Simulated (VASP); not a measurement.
Here is a VASP 6.6.1 calculation.

File INCAR:

```
ALGO = Fast
EDIFF = 1E-6
EDIFFG = -0.01
ENCUT = 600
GGA = PS
IBRION = 2
ISIF = 3
ISMEAR = -1
LASPH = T
LCHARG = F
LREAL = F
LWAVE = F
NELM = 60
NSW = 60
PREC = Accurate
PSTRESS = 300.0
SIGMA = 0.05
```

The input KPOINTS:

```
k-points
0
Gamma
  13 12 13
```

POSCAR

```
Cu
1.0
   -0.0044255800      1.7884307700      1.8385346600
    1.8229069400     -0.0174867600      1.8515958300
    1.7828182100      1.7614032200      0.0226019700
Cu
1
Direct
    0.0000000000      0.0000000000      0.0000000000
```

Potentials or basis: VASP PAW PBE potentials, release 64 (Cu).

Command:

```console
$ cat potpaw_PBE.64/Cu/POTCAR > POTCAR
$ mpirun -np 1 vasp_std > vasp.out
```

(1) Predict the space group after relaxing (to 0.1 Å).

(2) What does it give for the relaxed volume?

Results:

(1) Fm-3m (No. 225).

(2) 9.97 Å³/atom.

Caveat: the cell is relaxed towards a set pressure, so the run minimises the enthalpy, not the energy; the volume moved by over 15 % at a fixed basis, so the end points are rough; the PAW data sets were made with another functional, which shifts forces and pressure a little.

Run time: the PBEsol cell relaxation behind this took 9.5 min on one MPI rank of Intel Xeon 6975P-C (Granite Rapids). The host was shared with other jobs.
